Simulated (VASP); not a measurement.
Set up this calculation in VASP 6.6.1, as the native input.

```
Task                   : single point
Functional             : r2SCAN
Potentials or basis    : VASP PAW PBE potentials, release 64 (Ru_pv, Hf_pv)
Cutoff                 : 550 eV
k mesh                 : 9 × 9 × 9
Occupations            : fermi-dirac, width 0.1 eV
Spin                   : no spin polarisation
Dipole correction      : no
Further INCAR settings : ALGO = Normal; EDIFF = 1e-06; NBANDS = 34
```

The system is HfRu3.

```
Ru Hf
1.0
     3.87838    0.00000    0.00000
     0.00000    3.87838    0.00000
     0.00000    0.00000    3.87838
Ru Hf
3 1
Cartesian
  0.0000 1.9392 1.9392
  1.9392 0.0000 1.9392
  1.9392 1.9392 0.0000
  0.0000 0.0000 0.0000
```

These files were run (other wordings do the same):

POSCAR

```
HfRu3
1.0
    3.8783820000      0.0000000000      0.0000000000
    0.0000000000      3.8783820000      0.0000000000
    0.0000000000      0.0000000000      3.8783820000
Ru Hf
3 1
Direct
    0.0000000000      0.5000000000      0.5000000000
    0.5000000000      0.0000000000      0.5000000000
    0.5000000000      0.5000000000      0.0000000000
    0.0000000000      0.0000000000      0.0000000000
```

INCAR.step1

```
SYSTEM = HfRu3
ALGO = Normal
EDIFF = 1E-5
ENCUT = 550
GGA = PE
GGA_COMPAT = .False.
ISMEAR = -1
LASPH = .True.
LCHARG = .False.
LREAL = .False.
LWAVE = .True.
NBANDS = 34
NELM = 120
PREC = Accurate
SIGMA = 0.1
```

INCAR.step2

```
SYSTEM = HfRu3
ALGO = Normal
EDIFF = 1E-6
ENCUT = 550
GGA_COMPAT = .False.
ISIF = 2
ISMEAR = -1
ISTART = 1
LASPH = .True.
LCHARG = .False.
LMIXTAU = .True.
LREAL = .False.
LWAVE = .False.
METAGGA = R2SCAN
NBANDS = 34
NELM = 120
PREC = Accurate
SIGMA = 0.1
```

KPOINTS

```
k-points
0
Gamma
  9 9 9
  0 0 0
```

Potentials or basis: VASP PAW PBE potentials, release 64 (Ru_pv, Hf_pv).

The run is started by

```bash
$ cat potpaw_PBE.64/Ru_pv/POTCAR potpaw_PBE.64/Hf_pv/POTCAR > POTCAR
$ cp INCAR.step1 INCAR
$ mpirun -np 1 vasp_std > vasp.out
$ cp INCAR.step2 INCAR
$ mpirun -np 1 vasp_std > vasp.out
```

Results of the run:

| Quantity | Value |
| --- | --- |
| Pressure | 9.4 GPa |
| Band gap on the k mesh | zero (bands 26 and 27 overlap by 3.03 eV) |

Caveat: the cell stands under pressure; the PAW data sets were made with another functional, which shifts forces and pressure a little; spin-orbit coupling is left out, which moves the levels of the heavy elements.

Wall time 5.5 min on 1 thread of Intel(R) Xeon(R) Processor (Emerald Rapids) (shared host), peak memory 0.21 GiB.
